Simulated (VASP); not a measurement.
Here is a VASP 6.6.1 calculation.

File INCAR:

```
SYSTEM = ZrS2
PREC     = Accurate       ! precision mode
ENCUT    = 400            ! plane-wave cutoff, eV
EDIFF    = 1E-6           ! SCF threshold, eV
ISMEAR   = -1             ! smearing method
SIGMA    = 0.05           ! smearing width, eV
LREAL    = .False.        ! projectors in reciprocal space
LASPH    = .True.         ! aspherical terms in the spheres
NELM     = 120            ! most SCF steps
ALGO     = Normal         ! electronic algorithm
ISIF     = 2              ! what is computed and relaxed
LWAVE    = .False.        ! write WAVECAR
LCHARG   = .True.         ! write CHGCAR
GGA      = PS             ! functional
LELF     = .True.         ! ELF
LVHAR    = .True.       
NBANDS   = 19             ! bands
GGA_COMPAT= .False.      
NELMDL   = -8
```

KPOINTS

```
Automatic mesh
0
Gamma
  9 9 1
  0 0 0
```

File POSCAR:

```
ZrS2
1.0
    3.6327540000      0.0000000000      0.0000000000
   -1.8163770000      3.1460570000      0.0000000000
    0.0000000000      0.0000000000     18.0000000000
Zr S
1 2
Direct
    0.0000000000      0.0000000000      0.5000000000
    0.3333330000      0.6666670000      0.5804530000
    0.6666670000      0.3333330000      0.4195470000
```

Potentials or basis: VASP PAW PBE potentials, release 64 (Zr_sv, S).

Run with:

```sh
$ cat potpaw_PBE.64/Zr_sv/POTCAR potpaw_PBE.64/S/POTCAR > POTCAR
$ mpirun -np 1 vasp_std > vasp.out
```

Question: What does it give for the largest force?

Answer: 0.018 eV/Å.

Question: Estimate the band gap on the k mesh.

Answer: 1.06 eV (least direct gap 1.63 eV).

Forces on the atoms (eV/Å):
```
Zr   0.000  0.000  0.000
S    0.000  0.000  0.018
S    0.000  0.000 -0.018
```

Caveat: there is no dipole correction, which matters where the two faces differ; the PAW data sets were made with another functional, which shifts forces and pressure a little.

Run time: the PBEsol single point behind this (3 atoms in its input) took 30 s of wall time on one MPI rank of Intel Xeon 8481C. The host was shared with other jobs, which can slow a run.
